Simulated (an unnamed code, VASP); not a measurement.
# One calculation of YCu, two programs

The input POSCAR:

```
YCu
1.0
    3.4581153900      0.0000000000      0.0000000000
    0.0000000000      3.4581153900      0.0000000000
    0.0000000000      0.0000000000      3.4581153900
Y Cu
1 1
Direct
    0.0000000000      0.0000000000      0.0000000000
    0.5000000000      0.5000000000      0.5000000000
```

The input INCAR.step1:

```
SYSTEM = YCu
ALGO = Normal ; EDIFF = 1E-4
ENCUT = 600 ; GGA = PE
ISMEAR = 0 ; LASPH = .TRUE.
LCHARG = .FALSE. ; LREAL = .FALSE.
LWAVE = .TRUE. ; NELM = 100
PREC = Accurate ; SIGMA = 0.1
```

Contents of INCAR.step2:

```
SYSTEM = YCu
ALGO = Normal ; EDIFF = 1E-6
EDIFFG = -0.005 ; ENCUT = 600
IBRION = 2 ; ISIF = 3
ISMEAR = 0 ; ISTART = 1
LASPH = .TRUE. ; LCHARG = .FALSE.
LMIXTAU = .TRUE. ; LREAL = .FALSE.
LWAVE = .FALSE. ; METAGGA = R2SCAN
NELM = 100 ; NSW = 100
PREC = Accurate ; SIGMA = 0.1
```

The input KPOINTS:

```
k-points
0
G
  12 12 12
  0 0 0
```

Input for the unnamed code:

```yaml
crystal:
  lattice:
    - [3.45811539, 0.0, 0.0]
    - [0.0, 3.45811539, 0.0]
    - [0.0, 0.0, 3.45811539]
  atoms:
    - { symbol: "Y", position: [0.0, 0.0, 0.0] }
    - { symbol: Cu, position: [0.5, 0.5, 0.5] }
basis:
  ecutwfc: 500
kpoints:
  mp_grid: { grid: [12, 12, 12] }
hamiltonian:
  xc: r2scan
scf:
  occupations: { method: gaussian, width: 0.1 }
output:
  forces: true
  stress: true
  eigenvalues: true
relax:
  adjacent_minimum: "off"
  f_tol: 0.005
  max_steps: 80
  cell: { stress_tol: 0.05 }
```

Alike in both runs: task relaxation of cell and atoms; functional r2SCAN; k mesh 12 × 12 × 12; occupations gaussian, width 0.1 eV; no spin polarisation.

|  | VASP | unnamed code |
| --- | --- | --- |
| version | VASP 6.6.1 | unnamed code |
| potentials or method | VASP PAW PBE potentials, release 64 (Y_sv, Cu) | scalar-relativistic, plane waves, PAW |
| plane-wave cutoff (eV) | 600 | 500 |
| valence electrons in the cell | 22 | 30 |

```tsv
	VASP	unnamed code	unnamed code less VASP
gap on the k mesh at the Fermi level, each at its own relaxed structure (eV)	none	none	-
relaxed volume (Å³/atom)	20.81	20.76	-0.051
relaxed length of the cell vector where the two differ most in proportion (Å)	3.466	3.463	-0.0028
```

VASP's potentials were made for PBE, not for r2SCAN. A gap of «none» marks a metal or a gap that the smearing closes. VASP's potentials hold 22 valence electrons a cell and the unnamed code's 30, so a difference there can come from the potentials and not from the codes.

Cost of the runs:

|  | unnamed code | VASP |
| --- | --- | --- |
| wall time | 44 s | not given |
| run on | 1 thread | 1 core |
| processor | Arm Neoverse V1 | Intel Xeon 6975P-C (Granite Rapids) |
| launch command | `dft run input.yaml --threads 1 --pin off --max-ram 2560MiB --backend cpu --events-out ev --progress --plain --runs-dir out` | `mpirun -np 1 vasp_std > vasp.out` |

Each time is that of a single run on a shared host, so it is rough. The unnamed code's time covers its whole relaxation, of 4 steps. The unnamed code was a development build. These times show the scale of the cost.
